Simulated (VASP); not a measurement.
Set up this calculation in VASP 6.6.1, as the native input.

```
Task                               : single point
Functional                         : PBE0
Potentials or basis                : VASP PAW PBE potentials, release 64 (Hf_pv)
Cutoff                             : 520 eV
k mesh                             : 6 × 6 × 4
Occupations                        : fermi-dirac, width 0.05 eV
Spin                               : no spin polarisation
Dipole correction                  : no
Grid for exact exchange (PRECFOCK) : Normal
Further INCAR settings             : ALGO = Normal; EDIFF = 1e-06; NBANDS = 17
Share of exact exchange            : 0.25
```

Crystal: Hf.

```
CELL_PARAMETERS angstrom
3.21787 0.00000 0.00000
-1.60894 2.78676 0.00000
0.00000 0.00000 5.09130
ATOMIC_POSITIONS crystal
Hf 0.66667 0.33333 0.75000
Hf 0.33333 0.66667 0.25000
```

These files were run (other wordings do the same):

POSCAR

```
Hf
1.0
    3.2178708157      0.0000000000      0.0000000000
   -1.6089354078      2.7867578725      0.0000000000
    0.0000000000      0.0000000000      5.0912963404
Hf
2
Direct
    0.6666666667      0.3333333333      0.7500000000
    0.3333333333      0.6666666667      0.2500000000
```

INCAR.step1

```
ALGO = Normal
EDIFF = 1E-5
ENCUT = 520
GGA = PE
ISIF = 2
ISMEAR = -1
LASPH = T
LCHARG = F
LREAL = F
LWAVE = T
NBANDS = 17
NELM = 60
PREC = Accurate
SIGMA = 0.05
```

INCAR.step2

```
AEXX = 0.25
ALGO = Normal
EDIFF = 1E-6
ENCUT = 520
GGA = PE
ISIF = 2
ISMEAR = -1
ISTART = 1
LASPH = T
LCHARG = F
LHFCALC = T
LREAL = F
LWAVE = F
NBANDS = 17
NELM = 60
PREC = Accurate
PRECFOCK = Normal
SIGMA = 0.05
```

KPOINTS

```
k-points
0
Gamma
  6 6 4
```

Potentials or basis: VASP PAW PBE potentials, release 64 (Hf_pv).

Command:

```sh
$ cat potpaw_PBE.64/Hf_pv/POTCAR > POTCAR
$ cp INCAR.step1 INCAR
$ mpirun -np 1 vasp_std > vasp.out
$ cp INCAR.step2 INCAR
$ mpirun -np 1 vasp_std > vasp.out
```

It gave:

```yaml
Pressure: -2.0 GPa
Band_gap_on_the_k_mesh: zero (bands 10 and 11 overlap by 2.96 eV)
```

Caveat: the k points lie up to 0.38 Å⁻¹ apart, too coarse for converged energies and pressures of a metal; the PAW data sets were made with another functional, which shifts forces and pressure a little; spin-orbit coupling is left out, which moves the levels of the heavy elements.

It took 98 min on 1 thread of Intel(R) Xeon(R) Platinum 8488C (Sapphire Rapids), with other jobs on the host, peak memory 0.18 GiB.
